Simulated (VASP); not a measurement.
# Be in VASP: single point with PBE+D3(BJ)

Aim: the single point of Be with PBE+D3(BJ).

Everything below comes from runs of VASP 6.6.1. Logs are shortened: lines on timing, memory, paths and dates and some standing lists are left out, and cuts for length are marked.

## (1) The cell of the first run

The cell holds a slab with vacuum, 24 atoms: a = 4.580 Å, b = 6.870 Å, c = 17.383 Å, α = 90.00°, β = 90.00°, γ = 60.00°.

## (2) Single point, PBE+D3(BJ)

Contents of INCAR:

```
SYSTEM = Be
  PREC = Accurate
  ENCUT = 520
  EDIFF = 1E-6
  ISMEAR = -1
  SIGMA = 0.05
  LREAL = .False.
  LASPH = .True.
  NELM = 120
  ALGO = Normal
  ISIF = 2
  LWAVE = .False.
  LCHARG = .True.
  GGA = PE
  IVDW = 12
  LELF = .True.
  LVHAR = .True.
  NBANDS = 42
  GGA_COMPAT = .False.
  NELMDL = -8
```

Contents of KPOINTS:

```
Automatic mesh
0
Gamma
  3 2 1
  0 0 0
```

Contents of POSCAR:

```
Be
1.0
    4.5800000000      0.0000000000      0.0000000000
    3.4350000000      5.9495950000      0.0000000000
    0.0000000000      0.0000000000     17.3826450000
Be
24
Direct
   -0.1666626048      0.2222168064      0.0575286442
    0.3333373952      0.2222168064      0.0575286442
   -0.1666628149      0.5555504198      0.0575286442
    0.3333371851      0.5555504198      0.0575286442
   -0.1666630250      0.8888840333      0.0575286442
    0.3333369750      0.8888840333      0.0575286442
    0.0011584518     -0.0143539182      0.1609248765
    0.5433459939     -0.0051600151      0.1628981090
    0.0277209224      0.3056006333      0.1591645000
    0.5230062030      0.3090630539      0.1619776507
   -0.0013990774      0.6704826127      0.1567195326
    0.5148441114      0.6365979533      0.1531067338
   -0.1818297498      0.2480000740      0.2564799546
    0.3503421364      0.2263851573      0.2570782525
   -0.1229340060      0.5521216150      0.2522113292
    0.3644409442      0.5580379841      0.2674449142
   -0.1289830263      0.8823121574      0.2635042020
    0.3754763441      0.8698743360      0.2587350774
    0.0011912526      0.0324727986      0.3567523815
    0.5069683580      0.0303886231      0.3703981759
    0.0186598964      0.3311317829      0.3674929793
    0.5058167623      0.3532341277      0.3729582006
   -0.0326189943      0.7078296926      0.3677691168
    0.5155457832      0.6917613720      0.3667163427
```

Potentials or basis: VASP PAW PBE potentials, release 64 (Be).

Launch:

```
$ cat potpaw_PBE.64/Be/POTCAR > POTCAR
$ mpirun -np 1 vasp_std > vasp.out
```

OUTCAR:

```text
SYSTEM = Be
   PREC = Accurate
   ENCUT = 520
   EDIFF = 1E-6
   ISMEAR = -1
   LREAL = .False.
   LASPH = .True.
   NELM = 120
   ISIF = 2
   GGA = PE
   IVDW = 12
   NELMDL = -8
 IVDW          = 12

 ion  position               nearest neighbor table
   1  0.833  0.222  0.058-   9 2.18  10 2.20   7 2.28   6 2.29   5 2.29   2 2.29   2 2.29   3 2.29
                             4 2.29
   2  0.333  0.222  0.058-   9 2.15  10 2.22   8 2.28   5 2.29   6 2.29   1 2.29   1 2.29   4 2.29
                             3 2.29
   3  0.833  0.556  0.058-  12 2.09  11 2.18   4 2.29   4 2.29   1 2.29   2 2.29   6 2.29   5 2.29
                             9 2.31
   4  0.333  0.556  0.058-  12 2.06  11 2.18   3 2.29   3 2.29   2 2.29   1 2.29   5 2.29   6 2.29
                            10 2.33
   5  0.833  0.889  0.058-  11 2.16   8 2.16   7 2.18   2 2.29   1 2.29   6 2.29   6 2.29   4 2.29
                             3 2.29
   6  0.333  0.889  0.058-   7 2.23  12 2.24   1 2.29   2 2.29   5 2.29   5 2.29   3 2.29   4 2.29
                             8 2.35
   7  0.001  0.986  0.161-   8 2.07  17 2.11  11 2.17   5 2.18  10 2.21   6 2.23  18 2.26   9 2.26
                            13 2.28   1 2.28  12 2.38
   8  0.543  0.995  0.163-   7 2.07  10 2.11  14 2.14  11 2.16   5 2.16  17 2.18  18 2.18   9 2.26
                             2 2.28   6 2.35
   9  0.028  0.306  0.159-  13 2.08  14 2.14   2 2.15   1 2.18  15 2.19   8 2.26   7 2.26  10 2.28
[... 8 lines left out ...]
                            14 2.37  22 2.37
  14  0.350  0.226  0.257-  10 2.03   9 2.14   8 2.14  15 2.21  13 2.22  20 2.29  16 2.32  21 2.33
                            13 2.37  17 2.38
  15  0.877  0.552  0.252-  11 2.04   9 2.19  14 2.21  13 2.24  18 2.25  12 2.26  17 2.26  16 2.27
                            16 2.34
  16  0.364  0.558  0.267-  13 2.11  18 2.17  22 2.20  24 2.22  17 2.25  12 2.26  15 2.27  14 2.32
                            15 2.34  23 2.35  10 2.36
  17  0.871  0.882  0.264-  23 2.09   7 2.11  19 2.16   8 2.18  16 2.25  11 2.25  15 2.26  18 2.27
                            18 2.31  20 2.36  14 2.38
  18  0.375  0.870  0.259-  24 2.16  16 2.17   8 2.18  15 2.25   7 2.26  17 2.27  19 2.27  12 2.31
                            17 2.31
  19  0.001  0.032  0.357-  21 2.10  17 2.16  13 2.17  22 2.25  18 2.27  20 2.28  23 2.32  20 2.32
                            24 2.35
  20  0.507  0.030  0.370-  21 2.16  23 2.16  22 2.22  19 2.28  14 2.29  24 2.31  19 2.32  17 2.36

  21  0.019  0.331  0.367-  19 2.10  20 2.16  22 2.28  22 2.31  14 2.33  13 2.33
  22  0.506  0.353  0.373-  16 2.20  20 2.22  19 2.25  21 2.28  21 2.31  24 2.35  13 2.37
  23  0.967  0.708  0.368-  17 2.09  24 2.13  20 2.16  19 2.32  16 2.35
  24  0.516  0.692  0.367-  23 2.13  18 2.16  16 2.22  20 2.31  22 2.35  19 2.35

  LATTYP: Found a simple monoclinic cell.
 ALAT       =     4.5800000000
 B/A-ratio  =     3.7953373362
 C/A-ratio  =     1.3228757576
 COS(beta)  =    -0.1889822219

  Lattice vectors:

 A1 = (   4.5800000000,   0.0000000000,   0.0000000000)
 A2 = (   0.0000000000,   0.0000000000, -17.3826450000)
 A3 = (  -1.1450000000,   5.9495950000,   0.0000000000)

Analysis of symmetry for initial positions (statically):
=====================================================================
 Subroutine PRICEL returns:
 Original cell was already a primitive cell.

 Routine SETGRP: Setting up the symmetry group for a
 simple monoclinic supercell.

 Subroutine GETGRP returns: Found  1 space group operations
 (whereof  1 operations were pure point group operations)
 out of a pool of  4 trial point group operations.

The static configuration has the point symmetry C_1 .

Analysis of symmetry for dynamics (positions and initial velocities):
=====================================================================
 Subroutine PRICEL returns:
 Original cell was already a primitive cell.

 Routine SETGRP: Setting up the symmetry group for a
 simple monoclinic supercell.

 Subroutine GETGRP returns: Found  1 space group operations
 (whereof  1 operations were pure point group operations)
 out of a pool of  4 trial point group operations.

The dynamic configuration has the point symmetry C_1 .

 Subroutine INISYM returns: Found  1 space group operations
 (whereof  1 operations are pure point group operations),
 and found     1 'primitive' translations

----------------------------------------------------------------------------------------

                                     Primitive cell

  volume of cell :     473.6622

[... 72 lines left out ...]
     0.072780204 -0.042019667  0.000000000     0.333333333 -0.000000000  0.000000000
     0.000000000  0.084039334  0.000000000     0.000000000  0.500000000  0.000000000
     0.000000000  0.000000000  0.057528644     0.000000000  0.000000000  1.000000000

  Length of vectors
     0.084039339  0.084039334  0.057528644

  Shift w.r.t. Gamma in fractional coordinates (k-lattice)
     0.000000000  0.000000000  0.000000000

 -----------------------------------------------------------------------------
|                                                                             |
|           W    W    AA    RRRRR   N    N  II  N    N   GGGG   !!!           |
|           W    W   A  A   R    R  NN   N  II  NN   N  G    G  !!!           |
|           W    W  A    A  R    R  N N  N  II  N N  N  G       !!!           |
|           W WW W  AAAAAA  RRRRR   N  N N  II  N  N N  G  GGG   !            |
|           WW  WW  A    A  R   R   N   NN  II  N   NN  G    G                |
|           W    W  A    A  R    R  N    N  II  N    N   GGGG   !!!           |
|                                                                             |
|     Your reciprocal lattice and k-lattice belong to different lattice       |
|     classes:                                                                |
|                                                                             |
|        The reciprocal lattice is simple monoclinic,                         |
|        whereas your k-lattice is hexagonal.                                 |
|                                                                             |
|     Results are often still useful ...                                      |
|                                                                             |
 -----------------------------------------------------------------------------

 Subroutine IBZKPT returns following result:
 ===========================================

 Found      4 irreducible k-points:

 Following reciprocal coordinates:
            Coordinates               Weight
  0.000000  0.000000  0.000000      1.000000
  0.333333  0.000000  0.000000      2.000000
  0.000000  0.500000  0.000000      1.000000
  0.333333  0.500000  0.000000      2.000000
   k-points           NKPTS =      4   k-points in BZ     NKDIM =      4   number of bands    NBANDS=     42
   number of dos      NEDOS =    301   number of ions     NIONS =     24
   total plane-waves  NPLWV = 272160
   dimension x,y,z NGX =    36 NGY =   54 NGZ =  140
   dimension x,y,z NGXF=    72 NGYF=  108 NGZF=  280
   ions per type =              24
   NGX,Y,Z   is equivalent  to a cutoff of  13.07, 13.07, 13.39 a.u.
   NGXF,Y,Z  is equivalent  to a cutoff of  26.13, 26.13, 26.78 a.u.
 SYSTEM =  Be
   PREC   = accura    normal or accurate (medium, high low for compatibility)
   ISTART =      0    job   : 0-new  1-cont  2-samecut
   ICHARG =      2    charge: 1-file 2-atom 10-const
   ISPIN  =      1    spin polarized calculation?
   LNONCOLLINEAR =      F non collinear calculations
   LSORBIT =      F    spin-orbit coupling
   LASPH  =      T    aspherical Exc in radial PAW
   ENCUT  =  520.0 eV  38.22 Ry    6.18 a.u.   8.52 12.77 32.32*2*pi/ulx,y,z
   NELM   =    120;   NELMIN=  2; NELMDL= -8     # of ELM steps
   EDIFF  = 0.1E-05   stopping-criterion for ELM
   LREAL  =      F    real-space projection
   EDIFFG = 0.1E-04   stopping-criterion for IOM
   NSW    =      0    number of steps for IOM
   IBRION =     -1    ionic relax: 0-MD 1-quasi-New 2-CG
   NFREE  =      0    steps in history (QN), initial steepest desc. (CG)
   ISIF   =      2    stress and relaxation
   ISYM   =      2    0-nonsym 1-usesym 2-fastsym
   POTIM  = 0.5000    time-step for ionic-motion
   TEBEG  =    0.0;   TEEND  =   0.0 temperature during run
   PSTRESS=    0.0 pullay stress
   NELECT =      48.0000    total number of electrons
   NUPDOWN=      -1.0000    fix difference up-down
   EMIN   =  10.00;   EMAX   =-10.00  energy-range for DOS
   EFERMI =   0.00;   METHOD = LEGACY
   ISMEAR =    -1;   SIGMA  =   0.05  broadening in eV -4-tet -1-fermi 0-gaus
   EFERMI_NEDOS =   21; number of points for ismear=-14 and -15
   IALGO  =     38    algorithm
   IMIX   =      4    mixing-type and parameters
     AMIX     =   0.40;   BMIX     =  1.00
     AMIX_MAG =   1.60;   BMIX_MAG =  1.00
  volume/ion in A,a.u.               =      19.74       133.18
  Fermi-wavevector in a.u.,A,eV,Ry     =   0.763248  1.442330  7.926040  0.582547
  Thomas-Fermi vector in A             =   1.862888
   LORBIT       =      0    0 simple, 1 ext, 2 COOP (PROOUT), +10 PAW based schemes
   GGA     = PE    functional components
   LHFCALC =     F    Hartree Fock is set to
   AEXX    =    0.0000 exact exchange contribution
   IVDW    =    12    specifies the selected vdW correction
   LEPSILON=     F    determine dielectric tensor
   LRPA    =     F    only Hartree local field effects (RPA)
 non-spin polarized calculation
  energy-cutoff  :      520.00
  volume of cell :      473.66
 maximum number of plane-waves:     12830
 NGX is ok and might be reduce to    36

 number of electron      48.0000000 magnetization

 Free energy of the ion-electron system (eV)
  ---------------------------------------------------
  ext. energy  EPLUGINS =         0.00000000
  ---------------------------------------------------
  free energy    TOTEN  =       -82.48107080 eV

  energy without entropy =      -82.42405452  energy(sigma->0) =      -82.45256266

 E-fermi :  -0.5112     XC(G=0):  -5.4684

 val. band max:       -0.6548956123   @ k =   0.3333   0.5000   0.0000
 cond. band min:      -0.5059062839   @ k =   0.0000   0.0000   0.0000
 fundamental gap:      0.1489893284
 Fermi energy:        -0.5111658421

 k-point     1 :       0.0000    0.0000    0.0000
  band No.  band energies     occupation
      1     -10.5226      2.00000
      2      -9.1089      2.00000
      3      -7.4499      2.00000
      4      -7.3586      2.00000
      5      -6.9592      2.00000
      6      -6.0486      2.00000
[... 145 lines left out ...]
     35       3.8323      0.00000
     36       3.9854      0.00000
 [bands above 36 left out]

------------------------ aborting loop because EDIFF is reached ----------------------------------------

 Edisp (eV)   -6.01192

 E8    (eV) :    -2.1726

  FORCE on cell =-STRESS in cart. coord.  units (eV):
  Direction    XX          YY          ZZ          XY          YZ          ZX
  --------------------------------------------------------------------------------------
  -------------------------------------------------------------------------------------
  Total     -15.35579   -22.06616     3.89914     2.03813    -3.80958    -3.24880
  in kB     -51.94143   -74.63946    13.18895     6.89403   -12.88602   -10.98916
  external pressure =      -37.80 kB  Pullay stress =        0.00 kB

 VOLUME and BASIS-vectors are now :
 -----------------------------------------------------------------------------
  energy-cutoff  :      520.00
  volume of cell :      473.66
      direct lattice vectors                 reciprocal lattice vectors
     4.580000000  0.000000000  0.000000000     0.218340611 -0.126059001  0.000000000
     3.435000000  5.949595000  0.000000000     0.000000000  0.168078668  0.000000000
     0.000000000  0.000000000 17.382645000     0.000000000  0.000000000  0.057528644

 POSITION                                       TOTAL-FORCE (eV/Angst)
 -----------------------------------------------------------------------------------
      4.58000      1.32210      1.00000         0.039695      0.003091     -0.233801
      2.29000      1.32210      1.00000         0.124579     -0.159704     -0.329705
      5.72500      3.30530      1.00000         0.264475     -0.329575     -0.530691
      3.43500      3.30530      1.00000        -0.205604     -0.213781     -0.400317
      6.87000      5.28850      1.00000         0.073263      0.088525     -0.246933
      4.58000      5.28850      1.00000         0.241097     -0.048446     -0.192434
[... 16 lines left out ...]
      6.86200      4.21130      6.39280         0.715759     -1.016457      0.087105
      4.73740      4.11570      6.37450        -0.450485     -0.442430      0.038964
 -----------------------------------------------------------------------------------
    total drift:                                0.000000      0.000002      0.000014

  FREE ENERGIE OF THE ION-ELECTRON SYSTEM (eV)
  ---------------------------------------------------
  free  energy   TOTEN  =       -88.4929872398 eV

  energy  without entropy=      -88.4359709616  energy(sigma->0) =      -88.46447910
```

It took 8.2 min on 1 thread of Intel Xeon (Emerald Rapids), shared host; peak memory 0.55 GiB.

Results:

```
Free energy                : -88.4930 eV
Largest force              : 1.364 eV/Å
Band gap on the k mesh     : zero (bands 24 and 25 overlap by 0.40 eV)
Dispersion energy per atom : -0.250 eV
```

Forces in eV/Å, atoms in the order of the input:
```
Be   0.040  0.003 -0.234
Be   0.125 -0.160 -0.330
Be   0.264 -0.330 -0.531
Be  -0.206 -0.214 -0.400
Be   0.073  0.089 -0.247
Be   0.241 -0.048 -0.192
Be   0.784  0.123  0.096
Be  -0.893 -0.019  0.046
Be   0.323  0.207  0.077
Be  -0.229  1.186 -0.511
Be   0.393  0.089  0.352
Be   0.333  0.203  1.307
Be   0.560 -0.511  0.437
Be  -0.362 -0.190  0.687
Be  -0.711 -0.037  0.885
Be  -0.586  0.399 -0.785
Be  -0.441  0.267 -0.574
Be   0.286  0.665 -0.211
Be  -0.133 -0.629  0.717
Be  -0.156 -0.472 -0.243
Be   0.198  0.956 -0.177
Be  -0.171 -0.117 -0.295
Be   0.716 -1.016  0.087
Be  -0.450 -0.442  0.039
```

Caveat: the k points lie up to 0.53 Å⁻¹ apart; the atoms stand as in a frame of molecular dynamics; there is no dipole correction, which matters where the two faces differ.

The gap in the log of VASP goes by the Fermi energy; the results here count the filled bands.